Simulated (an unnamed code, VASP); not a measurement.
# Tl in VASP and in the unnamed code

Contents of INCAR:

```
ALGO     = Fast           # electronic algorithm
EDIFF    = 1E-7           # SCF threshold, eV
ENCUT    = 520            # plane-wave cutoff, eV
GGA      = PE             # functional
ISIF     = 2              # what is computed and relaxed
ISMEAR   = -1             # smearing method
LASPH    = True           # aspherical terms in the spheres
LCHARG   = False          # write CHGCAR
LREAL    = False          # projectors in reciprocal space
LWAVE    = False          # write WAVECAR
NBANDS   = 26             # bands
NELM     = 80             # most SCF steps
PREC     = Accurate       # precision mode
SIGMA    = 0.05           # smearing width, eV
```

The input KPOINTS:

```
k-points
0
Gamma
  9 9 9
```

Contents of POSCAR:

```
Tl
1.0
    1.7569806263      1.0143932376      8.1290461508
   -1.7569806263      1.0143932376      8.1290461508
    0.0000000000     -2.0287864751      8.1290461508
Tl
3
Direct
    0.7790593400      0.7790593400      0.7790593400
    0.2209406600      0.2209406600      0.2209406600
    0.0000000000      0.0000000000      0.0000000000
```

Contents of input.yaml:

```yaml
crystal:
  lattice:
    - [1.7569806263, 1.0143932376, 8.1290461508]
    - [-1.7569806263, 1.0143932376, 8.1290461508]
    - [0.0, -2.0287864751, 8.1290461508]
  atoms:
    - { symbol: Tl, position: [0.77905934, 0.77905934, 0.77905934] }
    - { symbol: Tl, position: [0.22094066, 0.22094066, 0.22094066] }
    - { symbol: Tl, position: [0.0, 0.0, 0.0] }
hamiltonian:
  xc: pbe
  pseudopotentials: { kind: paw }
kpoints:
  mp_grid: { grid: [9, 9, 9] }
scf:
  occupations: { method: fermi_dirac, width: 0.05 }
output:
  forces: true
  stress: true
  eigenvalues: true
  write_density: true
  write_potential: true
  elf: true
  volumetric_format: npy
```

Alike in both runs: task single point; functional PBE; k mesh 9 × 9 × 9; occupations fermi-dirac, width 0.05 eV; no spin polarisation.

|  | VASP | unnamed code |
| --- | --- | --- |
| version | VASP 6.6.1 | unnamed code |
| potentials or method | VASP PAW PBE potentials, release 64 (Tl_d) | unnamed-code PAW |
| plane-wave cutoff (eV) | 520 | 420 |
| valence electrons in the cell | 39 | 39 |

|  | VASP | unnamed code | unnamed code less VASP |
| --- | --- | --- | --- |
| gap on the k mesh at the Fermi level (eV) | none | none | - |
| pressure (GPa) | 2.7 | 2.7 | +0.07 |
| traceless stress, the component that is largest in VASP (GPa) | 0.46 | 0.46 | 0.000 |
| rms of the force components (eV/Å) | 0.021 | 0.020 | -0.0001 |

Atom by atom the forces differ by 0.000 eV/Å (rms over components). A gap of «none» marks a metal or a gap that the smearing closes. The functional is the same, so the differences come from potentials, cutoffs and numerics.

Spin-orbit coupling is off throughout.

Time and hardware:

|  | VASP | unnamed code |
| --- | --- | --- |
| wall time | not given | 2.5 s |
| run on | 1 core | 2 threads |
| processor | virtual AMD Turin | Intel Xeon Platinum 8581C (Emerald Rapids) |
| launch command | `mpirun -np 1 vasp_std > vasp.out` | `dft run input.yaml --threads 2 --pin off --max-ram 5120MiB --backend cpu --events-out ev --progress --plain --runs-dir out` |

Each run was timed once on a host shared with other jobs, which can slow it. A run may also have computed things that aren't shown. The unnamed code was a development build.
